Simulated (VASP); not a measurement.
Input of a VASP 6.6.1 run:

The input INCAR:

```
SYSTEM = SiGe2S
PREC = Accurate
ENCUT = 500
EDIFF = 1E-6
ISMEAR = 0
SIGMA = 0.1
LREAL = .FALSE.
LASPH = .TRUE.
NELM = 120
ALGO = Normal
ISIF = 2
LWAVE = .FALSE.
LCHARG = .TRUE.
GGA = PE
LELF = .TRUE.
LVHAR = .TRUE.
NBANDS = 27
GGA_COMPAT = .FALSE.
```

File KPOINTS:

```
regular mesh
0
G
  18 18 6
  0 0 0
```

File POSCAR:

```
SiGe2S
1.0
    3.1727925654      0.0000000000      0.0000000000
   -1.5863962827      2.7477189626      0.0000000000
    0.0000000000      0.0000000000      8.8190347349
Si Ge S
1 2 1
Direct
    0.3333333333      0.6666666667      0.0000000000
    0.3333333333      0.6666666667      0.7071871290
    0.3333333333      0.6666666667      0.2928128710
    0.6666666667      0.3333333333      0.5000000000
```

Potentials or basis: VASP PAW PBE potentials, release 64 (Si, Ge_d, S).

Command:

```bash
$ cat potpaw_PBE.64/Si/POTCAR potpaw_PBE.64/Ge_d/POTCAR potpaw_PBE.64/S/POTCAR > POTCAR
$ mpirun -np 1 vasp_std > vasp.out
```

Task: Estimate the largest force.

Result: 0.009 eV/Å.

Task: What does it give for the pressure?

Result: 0.0 GPa.

Forces on the atoms (eV/Å):
```
Si   0.000  0.000  0.000
Ge   0.000  0.000  0.009
Ge   0.000  0.000 -0.009
S    0.000  0.000  0.000
```

The PBE single point behind this (4 atoms in its input) took 2.3 min of wall time on one MPI rank of Intel Xeon (Emerald Rapids). The host was shared, so the time is rough.
